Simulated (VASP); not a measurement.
# NaHF2 (R3m) in VASP: notebook, part 2 of 3

VASP 6.6.1.

**3. Single point, LDA (shortest bond scaled by 0.95)**

The input, INCAR:

```
SYSTEM = NaHF2
PREC     = Accurate       ! precision mode
ENCUT    = 520            ! plane-wave cutoff, eV
EDIFF    = 1E-6           ! SCF threshold, eV
ISMEAR   = -1             ! smearing method
SIGMA    = 0.03           ! smearing width, eV
LREAL    = .FALSE.        ! projectors in reciprocal space
LASPH    = .TRUE.         ! aspherical terms in the spheres
NELM     = 100            ! most SCF steps
ALGO     = Normal         ! electronic algorithm
ISIF     = 2              ! what is computed and relaxed
LWAVE    = .FALSE.        ! write WAVECAR
LCHARG   = .FALSE.        ! write CHGCAR
GGA      = CA             ! functional
NBANDS   = 19             ! bands
```

The input, KPOINTS:

```
Automatic mesh
0
G
  7 7 7
  0 0 0
```

The input, POSCAR:

```
NaHF2
1.0
    1.6972920983      0.9799320498      4.5708320076
   -1.6972920983      0.9799320498      4.5708320076
    0.0000000000     -1.9598640997      4.5708320076
Na H F
1 1 2
Direct
    0.0000000000      0.0000000000      0.0000000000
    0.5020729705      0.5020729705      0.5020729705
    0.5808458495      0.5808458495      0.5808458495
    0.4170811800      0.4170811800      0.4170811800
```

Potentials or basis: VASP PAW LDA potentials, release 64 (Na_pv, H, F).

The run is started by

```
$ cat potpaw_LDA.64/Na_pv/POTCAR potpaw_LDA.64/H/POTCAR potpaw_LDA.64/F/POTCAR > POTCAR
$ mpirun -np 1 vasp_std > vasp.out
```

OUTCAR:

```text
SYSTEM = NaHF2
   PREC = Accurate
   ENCUT = 520
   EDIFF = 1E-6
   ISMEAR = -1
   LREAL = .FALSE.
   LASPH = .TRUE.
   NELM = 100
   ISIF = 2
   GGA = CA

 ion  position               nearest neighbor table
   1  0.000  0.000  0.000-   4 2.27   4 2.27   4 2.27   3 2.29   3 2.29   3 2.29
   2  0.502  0.502  0.502-   3 1.08   4 1.17
   3  0.581  0.581  0.581-   2 1.08   1 2.29   1 2.29   1 2.29
   4  0.417  0.417  0.417-   2 1.17   1 2.27   1 2.27   1 2.27

  LATTYP: Found a trigonal (rhomboedric) cell.
 ALAT       =     4.9732858887
 COS(alpha) =     0.7670534280

  Lattice vectors:

 A1 = (   1.6972920983,   0.9799320498,   4.5708320076)
 A2 = (  -1.6972920983,   0.9799320498,   4.5708320076)
 A3 = (   0.0000000000,  -1.9598640997,   4.5708320076)

Analysis of symmetry for initial positions (statically):
=====================================================================
 Subroutine PRICEL returns:
 Original cell was already a primitive cell.

 Routine SETGRP: Setting up the symmetry group for a
 trigonal (rhombohedral) supercell.

 Subroutine GETGRP returns: Found  6 space group operations
 (whereof  6 operations were pure point group operations)
 out of a pool of 12 trial point group operations.

The static configuration has the point symmetry C_3v.

Analysis of symmetry for dynamics (positions and initial velocities):
=====================================================================
 Subroutine PRICEL returns:
 Original cell was already a primitive cell.

 Routine SETGRP: Setting up the symmetry group for a
 trigonal (rhombohedral) supercell.

 Subroutine GETGRP returns: Found  6 space group operations
 (whereof  6 operations were pure point group operations)
 out of a pool of 12 trial point group operations.

The dynamic configuration has the point symmetry C_3v.

 Subroutine INISYM returns: Found  6 space group operations
 (whereof  6 operations are pure point group operations),
 and found     1 'primitive' translations

----------------------------------------------------------------------------------------

                                     Primitive cell

  volume of cell :      45.6141

  direct lattice vectors                    reciprocal lattice vectors
     1.697292098  0.979932050  4.570832008     0.294586890  0.170079820  0.072926183
    -1.697292098  0.979932050  4.570832008    -0.294586890  0.170079820  0.072926183
     0.000000000 -1.959864100  4.570832008     0.000000000 -0.340159640  0.072926183

  length of vectors
     4.973285889  4.973285889  4.973285889     0.347889076  0.347889076  0.347889076

  position of ions in fractional coordinates (direct lattice)
     0.000000000  0.000000000  0.000000000
     0.502072971  0.502072971  0.502072971
     0.580845850  0.580845850  0.580845850
     0.417081180  0.417081180  0.417081180

  ion indices of the primitive-cell ions
   primitive index   ion index
                 1           1
                 2           2
                 3           3
                 4           4

----------------------------------------------------------------------------------------

 KPOINTS: Automatic mesh

Automatic generation of k-mesh.
 Grid dimensions read from file:
 generate k-points for:    7    7    7

 Generating k-lattice:

  Cartesian coordinates                     Fractional coordinates (reciprocal lattice)
     0.042083841  0.024297117  0.010418026     0.142857143 -0.000000000 -0.000000000
    -0.042083841  0.024297117  0.010418026    -0.000000000  0.142857143 -0.000000000
     0.000000000 -0.048594234  0.010418026     0.000000000  0.000000000  0.142857143

  Length of vectors
     0.049698439  0.049698439  0.049698439

  Shift w.r.t. Gamma in fractional coordinates (k-lattice)
     0.000000000  0.000000000  0.000000000

 Subroutine IBZKPT returns following result:
 ===========================================

 Found     44 irreducible k-points:

 Following reciprocal coordinates:
            Coordinates               Weight
  0.000000  0.000000  0.000000      1.000000
  0.142857  0.000000 -0.000000      6.000000
  0.285714 -0.000000 -0.000000      6.000000
  0.428571 -0.000000  0.000000      6.000000
  0.142857  0.142857 -0.000000      6.000000
  0.285714  0.142857 -0.000000     12.000000
[... 16 lines left out ...]
  0.285714  0.285714  0.142857      6.000000
  0.428571  0.285714  0.142857     12.000000
 [... further k-points ...]
   k-points           NKPTS =     44   k-points in BZ     NKDIM =     44   number of bands    NBANDS=     19
   number of dos      NEDOS =    301   number of ions     NIONS =      4
   total plane-waves  NPLWV =  64000
   dimension x,y,z NGX =    40 NGY =   40 NGZ =   40
   dimension x,y,z NGXF=    80 NGYF=   80 NGZF=   80
   ions per type =               1   1   2
   NGX,Y,Z   is equivalent  to a cutoff of  13.37, 13.37, 13.37 a.u.
   NGXF,Y,Z  is equivalent  to a cutoff of  26.74, 26.74, 26.74 a.u.
 SYSTEM =  NaHF2
   PREC   = accura    normal or accurate (medium, high low for compatibility)
   ISTART =      0    job   : 0-new  1-cont  2-samecut
   ICHARG =      2    charge: 1-file 2-atom 10-const
   ISPIN  =      1    spin polarized calculation?
   LNONCOLLINEAR =      F non collinear calculations
   LSORBIT =      F    spin-orbit coupling
   LASPH  =      T    aspherical Exc in radial PAW
   ENCUT  =  520.0 eV  38.22 Ry    6.18 a.u.   9.25  9.25  9.25*2*pi/ulx,y,z
   NELM   =    100;   NELMIN=  2; NELMDL= -5     # of ELM steps
   EDIFF  = 0.1E-05   stopping-criterion for ELM
   LREAL  =      F    real-space projection
   EDIFFG = 0.1E-04   stopping-criterion for IOM
   NSW    =      0    number of steps for IOM
   IBRION =     -1    ionic relax: 0-MD 1-quasi-New 2-CG
   NFREE  =      0    steps in history (QN), initial steepest desc. (CG)
   ISIF   =      2    stress and relaxation
   ISYM   =      2    0-nonsym 1-usesym 2-fastsym
   POTIM  = 0.5000    time-step for ionic-motion
   TEBEG  =    0.0;   TEEND  =   0.0 temperature during run
   PSTRESS=    0.0 pullay stress
   NELECT =      22.0000    total number of electrons
   NUPDOWN=      -1.0000    fix difference up-down
   EMIN   =  10.00;   EMAX   =-10.00  energy-range for DOS
   EFERMI =   0.00;   METHOD = LEGACY
   ISMEAR =    -1;   SIGMA  =   0.03  broadening in eV -4-tet -1-fermi 0-gaus
   EFERMI_NEDOS =   21; number of points for ismear=-14 and -15
   IALGO  =     38    algorithm
   IMIX   =      4    mixing-type and parameters
     AMIX     =   0.40;   BMIX     =  1.00
     AMIX_MAG =   1.60;   BMIX_MAG =  1.00
  volume/ion in A,a.u.               =      11.40        76.95
  Fermi-wavevector in a.u.,A,eV,Ry     =   1.283855  2.426134 22.426267  1.648284
  Thomas-Fermi vector in A             =   2.416083
   LORBIT       =      0    0 simple, 1 ext, 2 COOP (PROOUT), +10 PAW based schemes
   GGA     = CA    functional components
   LHFCALC =     F    Hartree Fock is set to
   AEXX    =    0.0000 exact exchange contribution
   IVDW    =     0    specifies the selected vdW correction
   LEPSILON=     F    determine dielectric tensor
   LRPA    =     F    only Hartree local field effects (RPA)
 non-spin polarized calculation
  energy-cutoff  :      520.00
  volume of cell :       45.61
 maximum number of plane-waves:      1262
 NGX is ok and might be reduce to    40
   NGX = 19   NGY = 19   NGZ = 19

 number of electron      22.0000004 magnetization

 Free energy of the ion-electron system (eV)
  ---------------------------------------------------
  ext. energy  EPLUGINS =         0.00000000
  ---------------------------------------------------
  free energy    TOTEN  =       -18.74359615 eV

  energy without entropy =      -18.74359615  energy(sigma->0) =      -18.74359615

 E-fermi :  -3.2670     XC(G=0):  -9.0433

 val. band max:       -4.0130123610   @ k =   0.4286   0.4286   0.4286
 cond. band min:       2.6847302497   @ k =   0.0000   0.0000   0.0000
 fundamental gap:      6.6977426106
 Fermi energy:        -3.2669545612

 k-point     1 :       0.0000    0.0000    0.0000
  band No.  band energies     occupation
      1     -24.4522      2.00000
      2     -23.1496      2.00000
      3     -22.2469      2.00000
      4     -22.2469      2.00000
      5     -21.9242      2.00000
      6      -9.2199      2.00000
[... 11 lines left out ...]
     18      17.2732      0.00000
     19      17.2732      0.00000
[... 485 lines left out ...]
 k-point    24 :       0.4286    0.2857    0.1429
  band No.  band energies     occupation
      1     -24.4081      2.00000
      2     -23.0993      2.00000
      3     -22.2642      2.00000
      4     -22.2057      2.00000
      5     -22.0434      2.00000
      6      -8.7849      2.00000
[... 11 lines left out ...]
     18      15.5766      0.00000
     19      16.5066      0.00000

 [... further k-points ...]
[... 5 lines left out ...]
  --------------------------------------------------------------------------------------
  -------------------------------------------------------------------------------------
  Total       -0.5547399     -0.5547399      0.8023884      0.0000000     -0.0000000     -0.0000000
  in kB      -19.4850220    -19.4850220     28.1835797      0.0000000     -0.0000000     -0.0000000
  external PRESSURE =      -3.5954881 kB  Pullay stress =       0.0000000 kB

 VOLUME and BASIS-vectors are now :
 -----------------------------------------------------------------------------
  energy-cutoff  :      520.00
  volume of cell :       45.61
      direct lattice vectors                 reciprocal lattice vectors
     1.697292098  0.979932050  4.570832008     0.294586890  0.170079820  0.072926183
    -1.697292098  0.979932050  4.570832008    -0.294586890  0.170079820  0.072926183
     0.000000000 -1.959864100  4.570832008     0.000000000 -0.340159640  0.072926183

 POSITION                                       TOTAL-FORCE (eV/Angst)
 -----------------------------------------------------------------------------------
      0.00000      0.00000      0.00000         0.000000     -0.000000      0.071330
      0.00000     -0.00000      6.88467         0.000000      0.000000     -0.623548
      0.00000     -0.00000      7.96485         0.000000     -0.000000      1.043752
      0.00000     -0.00000      5.71922         0.000000      0.000000     -0.491534
 -----------------------------------------------------------------------------------
    total drift:                               -0.000000     -0.000000      0.001668

  FREE ENERGIE OF THE ION-ELECTRON SYSTEM (eV)
  ---------------------------------------------------
  free  energy   TOTEN  =       -18.7435961547 eV

  energy  without entropy=      -18.7435961547  energy(sigma->0) =      -18.74359615
```

It took 47 s on 1 thread of Intel Xeon Platinum 8488C (Sapphire Rapids), shared host; peak memory 0.19 GiB.

What came out:

| Item | Value |
| --- | --- |
| Free energy | -18.7436 eV |
| Pressure | -0.4 GPa |
| Largest force | 1.044 eV/Å |
| Band gap on the k mesh | 6.70 eV (least direct gap 6.87 eV) |

Forces in eV/Å, atoms in the order of the input:
```
Na   0.000  0.000  0.071
H    0.000  0.000 -0.624
F    0.000  0.000  1.044
F    0.000  0.000 -0.492
```

Stress tensor (GPa, compression positive):
```
-1.95  0.00  0.00
 0.00 -1.95  0.00
 0.00  0.00  2.82
```

Caveat: the cell differs from its parent crystal (shortest bond scaled by 0.95); forces of over 1 eV/Å act on the atoms, so gaps and moduli don't describe the material at rest. A k mesh can miss the band edges.

**4. Single point, LDA (shortest bond scaled by 0.95)**

The input, INCAR:

```
SYSTEM = NaHF2
PREC = Accurate
ENCUT = 520
EDIFF = 1E-6
ISMEAR = -1
SIGMA = 0.03
LREAL = .False.
LASPH = .True.
NELM = 60
ALGO = Normal
ISIF = 2
LWAVE = .False.
LCHARG = .False.
NBANDS = 19
```

The input, KPOINTS:

```
Automatic mesh
0
Gamma
  7 7 7
  0 0 0
```

POSCAR is that of step 3.

The run is started by

```
$ cat potpaw_LDA.64/Na_pv/POTCAR potpaw_LDA.64/H/POTCAR potpaw_LDA.64/F/POTCAR > POTCAR
$ mpirun -np 1 vasp_std > vasp.out
```

It took 60 s on 1 thread of Intel Xeon Platinum 8488C (Sapphire Rapids), shared host; peak memory 0.19 GiB.

Results (log left out):

```yaml
Free_energy: -18.7436 eV
Pressure: -0.4 GPa
Largest_force: 1.044 eV/Å
Band_gap_on_the_k_mesh: 6.70 eV (least direct gap 6.87 eV)
```

Forces in eV/Å, atoms in the order of the input:
```
Na   0.000  0.000  0.071
H    0.000  0.000 -0.624
F    0.000  0.000  1.044
F    0.000  0.000 -0.492
```

Stress tensor (GPa, compression positive):
```
-1.95  0.00  0.00
 0.00 -1.95  0.00
 0.00  0.00  2.82
```

Levels at points of the mesh, in eV from the valence-band top:
| k point | band 8 | band 9 | band 10 | band 11 | band 12 | band 13 | band 14 | band 15 |
| --- | --- | --- | --- | --- | --- | --- | --- | --- |
| (0.00, 0.00, 0.00) | -0.71 | -0.22 | -0.17 | -0.17 | 6.70 | 12.98 | 14.06 | 17.98 |

Caveat: the cell differs from its parent crystal (shortest bond scaled by 0.95); forces of over 1 eV/Å act on the atoms, so gaps and moduli don't describe the material at rest. A k mesh can miss the band edges.

(Continued in part 3 of 3.)
